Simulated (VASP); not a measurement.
# CdI2 in VASP: a series of runs

The runs below take CdI2 through single point, with LDA.

Program: VASP 6.6.1. These are calculated values, not measurements. Logs are shortened: lines on timing, memory, paths and dates and some standing lists are left out, and cuts for length are marked.

### Step 1. The cell of the first run

The cell holds a sheet with vacuum, 3 atoms: a = 4.300 Å, b = 4.300 Å, c = 17.460 Å, α = 90.00°, β = 90.00°, γ = 120.00°.

### Step 2. Single point, LDA

Contents of INCAR:

```
PREC = Accurate
ENCUT = 400
EDIFF = 1E-6
ISMEAR = 0
SIGMA = 0.03
LREAL = False
LASPH = True
NELM = 120
ALGO = Normal
ISIF = 2
LWAVE = False
LCHARG = False
LDIPOL = True
IDIPOL = 3
DIPOL = 0.5 0.5 0.500
GGA = CA
NBANDS = 20
GGA_COMPAT = False
NELMDL = -8
```

Contents of KPOINTS:

```
regular mesh
0
Gamma
  12 12 1
```

Contents of POSCAR:

```
CdI2
1.0
    4.3000000000      0.0000000000      0.0000000000
   -2.1500000000      3.7239092363      0.0000000000
    0.0000000000      0.0000000000     17.4600000000
I Cd
2 1
Direct
    0.3333330000      0.6666670000      0.4009163803
    0.6666670000      0.3333330000      0.5990836197
    0.0000000000      0.0000000000      0.5000000000
```

Potentials or basis: VASP PAW LDA potentials, release 64 (I, Cd).

Started as:

```sh
$ cat potpaw_LDA.64/I/POTCAR potpaw_LDA.64/Cd/POTCAR > POTCAR
$ mpirun -np 1 vasp_std > vasp.out
```

OUTCAR:

```text
PREC = Accurate
   ENCUT = 400
   EDIFF = 1E-6
   ISMEAR = 0
   LREAL = False
   LASPH = True
   NELM = 120
   ISIF = 2
   GGA = CA
   NELMDL = -8

 ion  position               nearest neighbor table
   1  0.333  0.667  0.401-   3 3.03   3 3.03   3 3.03
   2  0.667  0.333  0.599-   3 3.03   3 3.03   3 3.03
   3  0.000  0.000  0.500-   1 3.03   2 3.03   2 3.03   1 3.03   2 3.03   1 3.03

  LATTYP: Found a hexagonal cell.
 ALAT       =     4.3000000000
 C/A-ratio  =     4.0604651163

  Lattice vectors:

 A1 = (   4.3000000000,   0.0000000000,   0.0000000000)
 A2 = (  -2.1500000000,   3.7239092363,   0.0000000000)
 A3 = (   0.0000000000,   0.0000000000,  17.4600000000)

Analysis of symmetry for initial positions (statically):
=====================================================================
 Subroutine PRICEL returns:
 Original cell was already a primitive cell.

 Routine SETGRP: Setting up the symmetry group for a
 hexagonal supercell.

 Subroutine GETGRP returns: Found 12 space group operations
 (whereof 12 operations were pure point group operations)
 out of a pool of 24 trial point group operations.

The static configuration has the point symmetry D_3d.

Analysis of symmetry for dynamics (positions and initial velocities):
=====================================================================
 Subroutine PRICEL returns:
 Original cell was already a primitive cell.

 Routine SETGRP: Setting up the symmetry group for a
 hexagonal supercell.

 Subroutine GETGRP returns: Found 12 space group operations
 (whereof 12 operations were pure point group operations)
 out of a pool of 24 trial point group operations.

The dynamic configuration has the point symmetry D_3d.

 Subroutine INISYM returns: Found 12 space group operations
 (whereof 12 operations are pure point group operations),
 and found     1 'primitive' translations

----------------------------------------------------------------------------------------

                                     Primitive cell

  volume of cell :     279.5837

  direct lattice vectors                    reciprocal lattice vectors
     4.300000000  0.000000000  0.000000000     0.232558140  0.134267504  0.000000000
    -2.150000000  3.723909236  0.000000000     0.000000000  0.268535009  0.000000000
     0.000000000  0.000000000 17.460000000     0.000000000  0.000000000  0.057273769

  length of vectors
     4.300000000  4.300000000 17.460000000     0.268535009  0.268535009  0.057273769

  position of ions in fractional coordinates (direct lattice)
     0.333333000  0.666667000  0.400916380
     0.666667000  0.333333000  0.599083620
     0.000000000  0.000000000  0.500000000

  ion indices of the primitive-cell ions
   primitive index   ion index
                 1           1
                 2           2
                 3           3

----------------------------------------------------------------------------------------

 KPOINTS: regular mesh

Automatic generation of k-mesh.
 Grid dimensions read from file:
 generate k-points for:   12   12    1

 Generating k-lattice:

  Cartesian coordinates                     Fractional coordinates (reciprocal lattice)
     0.019379845  0.011188959  0.000000000     0.083333333  0.000000000  0.000000000
     0.000000000  0.022377917  0.000000000     0.000000000  0.083333333  0.000000000
     0.000000000  0.000000000  0.057273769     0.000000000  0.000000000  1.000000000

  Length of vectors
     0.022377917  0.022377917  0.057273769

  Shift w.r.t. Gamma in fractional coordinates (k-lattice)
     0.000000000  0.000000000  0.000000000

 Subroutine IBZKPT returns following result:
 ===========================================

 Found     19 irreducible k-points:

 Following reciprocal coordinates:
            Coordinates               Weight
  0.000000  0.000000  0.000000      1.000000
  0.083333 -0.000000  0.000000      6.000000
  0.166667 -0.000000  0.000000      6.000000
  0.250000 -0.000000  0.000000      6.000000
  0.333333 -0.000000  0.000000      6.000000
  0.416667 -0.000000  0.000000      6.000000
[... 11 lines left out ...]
  0.333333  0.250000  0.000000     12.000000
  0.333333  0.333333  0.000000      2.000000
   k-points           NKPTS =     19   k-points in BZ     NKDIM =     19   number of bands    NBANDS=     20
   number of dos      NEDOS =    301   number of ions     NIONS =      3
   total plane-waves  NPLWV =  94080
   dimension x,y,z NGX =    28 NGY =   28 NGZ =  120
   dimension x,y,z NGXF=    56 NGYF=   56 NGZF=  240
   ions per type =               2   1
   NGX,Y,Z   is equivalent  to a cutoff of  10.83, 10.83, 11.43 a.u.
   NGXF,Y,Z  is equivalent  to a cutoff of  21.65, 21.65, 22.85 a.u.
 SYSTEM =  unknown system
   PREC   = accura    normal or accurate (medium, high low for compatibility)
   ISTART =      0    job   : 0-new  1-cont  2-samecut
   ICHARG =      2    charge: 1-file 2-atom 10-const
   ISPIN  =      1    spin polarized calculation?
   LNONCOLLINEAR =      F non collinear calculations
   LSORBIT =      F    spin-orbit coupling
   LASPH  =      T    aspherical Exc in radial PAW
   ENCUT  =  400.0 eV  29.40 Ry    5.42 a.u.   7.01  7.01 28.47*2*pi/ulx,y,z
   NELM   =    120;   NELMIN=  2; NELMDL= -8     # of ELM steps
   EDIFF  = 0.1E-05   stopping-criterion for ELM
   LREAL  =      F    real-space projection
   EDIFFG = 0.1E-04   stopping-criterion for IOM
   NSW    =      0    number of steps for IOM
   IBRION =     -1    ionic relax: 0-MD 1-quasi-New 2-CG
   NFREE  =      0    steps in history (QN), initial steepest desc. (CG)
   ISIF   =      2    stress and relaxation
   ISYM   =      2    0-nonsym 1-usesym 2-fastsym
   POTIM  = 0.5000    time-step for ionic-motion
   TEBEG  =    0.0;   TEEND  =   0.0 temperature during run
   PSTRESS=    0.0 pullay stress
   NELECT =      26.0000    total number of electrons
   NUPDOWN=      -1.0000    fix difference up-down
   EMIN   =  10.00;   EMAX   =-10.00  energy-range for DOS
   EFERMI =   0.00;   METHOD = LEGACY
   ISMEAR =     0;   SIGMA  =   0.03  broadening in eV -4-tet -1-fermi 0-gaus
   EFERMI_NEDOS =   21; number of points for ismear=-14 and -15
   IALGO  =     38    algorithm
   IMIX   =      4    mixing-type and parameters
     AMIX     =   0.40;   BMIX     =  1.00
     AMIX_MAG =   1.60;   BMIX_MAG =  1.00
  volume/ion in A,a.u.               =      93.19       628.91
  Fermi-wavevector in a.u.,A,eV,Ry     =   0.741701  1.401611  7.484836  0.550120
  Thomas-Fermi vector in A             =   1.836404
   LORBIT       =      0    0 simple, 1 ext, 2 COOP (PROOUT), +10 PAW based schemes
   GGA     = CA    functional components
   LHFCALC =     F    Hartree Fock is set to
   AEXX    =    0.0000 exact exchange contribution
   IVDW    =     0    specifies the selected vdW correction
   LEPSILON=     F    determine dielectric tensor
   LRPA    =     F    only Hartree local field effects (RPA)
 non-spin polarized calculation
 Gauss-broadening in eV      SIGMA  =   0.03
  energy-cutoff  :      400.00
  volume of cell :      279.58
 maximum number of plane-waves:      5101
 NGX is ok and might be reduce to    28

 number of electron      25.9999993 magnetization

 dipolmoment           0.000000      0.000000     -0.000000 electrons x Angstroem

 Free energy of the ion-electron system (eV)
  ---------------------------------------------------
  ext. energy  EPLUGINS =         0.00000000
  ---------------------------------------------------
  free energy    TOTEN  =        -6.96970728 eV

  energy without entropy =       -6.96970728  energy(sigma->0) =       -6.96970728

 E-fermi :  -3.2284     XC(G=0):  -3.9506

 val. band max:       -3.3822168287   @ k =   0.0833  -0.0000   0.0000
 cond. band min:      -1.0830912834   @ k =   0.5000  -0.0000   0.0000
 fundamental gap:      2.2991255453
 Fermi energy:        -3.2284210141

 k-point     1 :       0.0000    0.0000    0.0000
  band No.  band energies     occupation
      1     -15.2366      2.00000
      2     -14.7713      2.00000
      3     -10.8430      2.00000
      4     -10.8430      2.00000
      5     -10.7295      2.00000
      6     -10.6616      2.00000
[... 12 lines left out ...]
     19       2.8487      0.00000
     20       4.0849      0.00000

 k-point     2 :       0.0833   -0.0000    0.0000
  band No.  band energies     occupation
      1     -15.2062      2.00000
      2     -14.7633      2.00000
      3     -10.8381      2.00000
      4     -10.8293      2.00000
      5     -10.7235      2.00000
      6     -10.6636      2.00000
[... 12 lines left out ...]
     19       3.0290      0.00000
     20       4.2285      0.00000

 k-point     3 :       0.1667   -0.0000    0.0000
  band No.  band energies     occupation
      1     -15.1208      2.00000
      2     -14.7416      2.00000
      3     -10.8263      2.00000
      4     -10.7915      2.00000
      5     -10.7063      2.00000
      6     -10.6672      2.00000
[... 12 lines left out ...]
     19       3.3323      0.00000
     20       4.3048      0.00000

 k-point     4 :       0.2500   -0.0000    0.0000
  band No.  band energies     occupation
      1     -14.9973      2.00000
      2     -14.7126      2.00000
      3     -10.8150      2.00000
      4     -10.7503      2.00000
      5     -10.6766      2.00000
      6     -10.6623      2.00000
[... 314 lines left out ...]
 k-point    18 :       0.3333    0.2500    0.0000
  band No.  band energies     occupation
      1     -14.6684      2.00000
      2     -14.6507      2.00000
      3     -10.7276      2.00000
      4     -10.6988      2.00000
      5     -10.6478      2.00000
      6     -10.6260      2.00000
[... 12 lines left out ...]
     19       4.7452      0.00000
     20       4.8814      0.00000

 k-point    19 :       0.3333    0.3333    0.0000
  band No.  band energies     occupation
      1     -14.6480      2.00000
      2     -14.6480      2.00000
      3     -10.6931      2.00000
      4     -10.6931      2.00000
      5     -10.6358      2.00000
      6     -10.6267      2.00000
[... 12 lines left out ...]
     19       4.7653      0.00000
     20       4.8950      0.00000

------------------------ aborting loop because EDIFF is reached ----------------------------------------

 vacuum level on the upper side and lower side of the slab       (xc-potential included)        -0.007        -0.007

  FORCE on cell =-STRESS in cart. coord.  units (eV):
  Direction    XX          YY          ZZ          XY          YZ          ZX
  --------------------------------------------------------------------------------------
  -------------------------------------------------------------------------------------
  Total       -2.1383345     -2.1383345     -1.7392538     -0.0000000     -0.0000000      0.0000000
  in kB      -12.2539033    -12.2539033     -9.9669378     -0.0000000     -0.0000000      0.0000000
  external PRESSURE =     -11.4915815 kB  Pullay stress =       0.0000000 kB

 VOLUME and BASIS-vectors are now :
 -----------------------------------------------------------------------------
  energy-cutoff  :      400.00
  volume of cell :      279.58
      direct lattice vectors                 reciprocal lattice vectors
     4.300000000  0.000000000  0.000000000     0.232558140  0.134267504  0.000000000
    -2.150000000  3.723909236  0.000000000     0.000000000  0.268535009  0.000000000
     0.000000000  0.000000000 17.460000000     0.000000000  0.000000000  0.057273769

 POSITION                                       TOTAL-FORCE (eV/Angst)
 -----------------------------------------------------------------------------------
     -0.00000      2.48261      7.00000        -0.000000      0.000000      0.463192
      2.15000      1.24130     10.46000         0.000000     -0.000000     -0.463192
      0.00000      0.00000      8.73000        -0.000000      0.000000      0.000000
 -----------------------------------------------------------------------------------
    total drift:                                0.000000      0.000000      0.000000

  FREE ENERGIE OF THE ION-ELECTRON SYSTEM (eV)
  ---------------------------------------------------
  free  energy   TOTEN  =        -6.9697072822 eV

  energy  without entropy=       -6.9697072822  energy(sigma->0) =       -6.96970728

 vacuum level on the upper side and lower side of the slab         3.180         3.180
```

Run time: 2.3 min. Hardware: 1 thread of Intel Xeon 8259CL, shared host; peak memory 0.26 GiB.

What came out:

* Free energy: -6.9697 eV
* Largest force: 0.463 eV/Å
* Band gap on the k mesh: 2.30 eV (least direct gap 2.50 eV)

Forces on the atoms (eV/Å):
```
I    0.000  0.000  0.463
I    0.000  0.000 -0.463
Cd   0.000  0.000  0.000
```

Caveat: spin-orbit coupling is left out, which moves the levels of the heavy elements.

### Step 3. Single point, LDA

This run uses another cell than the first one.

Contents of INCAR:

```
SYSTEM = CdI2
  PREC = Accurate
  ENCUT = 400
  EDIFF = 1E-6
  ISMEAR = 0
  SIGMA = 0.03
  LREAL = .FALSE.
  LASPH = .TRUE.
  NELM = 120
  ALGO = Normal
  ISIF = 2
  LWAVE = .FALSE.
  LCHARG = .FALSE.
  LDIPOL = .TRUE.
  IDIPOL = 3
  DIPOL = 0.5 0.5 0.284
  GGA = CA
  NBANDS = 20
  GGA_COMPAT = .FALSE.
  NELMDL = -8
```

Contents of KPOINTS:

```
regular mesh
0
G
  12 12 1
  0 0 0
```

Contents of POSCAR:

```
CdI2
1.0
    4.1548351962      0.0000000000      0.0000000000
   -2.0774175981      3.5981928284      0.0000000000
    0.0000000000      0.0000000000     30.7199999998
I Cd
2 1
Direct
    0.3333333333      0.6666666667      0.2290738044
    0.6666666667      0.3333333333      0.3392855706
    0.0000000000      0.0000000000      0.2841796875
```

Potentials or basis: VASP PAW LDA potentials, release 64 (I, Cd).

Started as:

```sh
$ cat potpaw_LDA.64/I/POTCAR potpaw_LDA.64/Cd/POTCAR > POTCAR
$ mpirun -np 1 vasp_std > vasp.out
```

Wall time 5.3 min (1 thread of Intel Xeon 8259CL, shared host); peak memory 0.37 GiB.

The run converged. Its results:

```
Free energy            : -7.0550 eV
Largest force          : 0.034 eV/Å
Band gap on the k mesh : 2.34 eV (least direct gap 2.60 eV)
```

Forces on the atoms (eV/Å):
```
I    0.000  0.000 -0.034
I    0.000  0.000  0.034
Cd   0.000  0.000  0.000
```

Levels at points of the mesh, in eV from the valence-band top:
| k point | band 9 | band 10 | band 11 | band 12 | band 13 | band 14 | band 15 | band 16 | band 17 | band 18 |
| --- | --- | --- | --- | --- | --- | --- | --- | --- | --- | --- |
| (0.00, 0.00, 0.00) | -1.05 | -0.35 | -0.35 | 0.00 | 0.00 | 2.90 | 4.33 | 5.92 | 6.03 | 6.19 |
| (0.50, 0.00, 0.00) | -3.27 | -1.76 | -1.53 | -0.56 | -0.25 | 2.34 | 4.90 | 6.06 | 6.07 | 6.90 |

Caveat: spin-orbit coupling is left out, which moves the levels of the heavy elements.
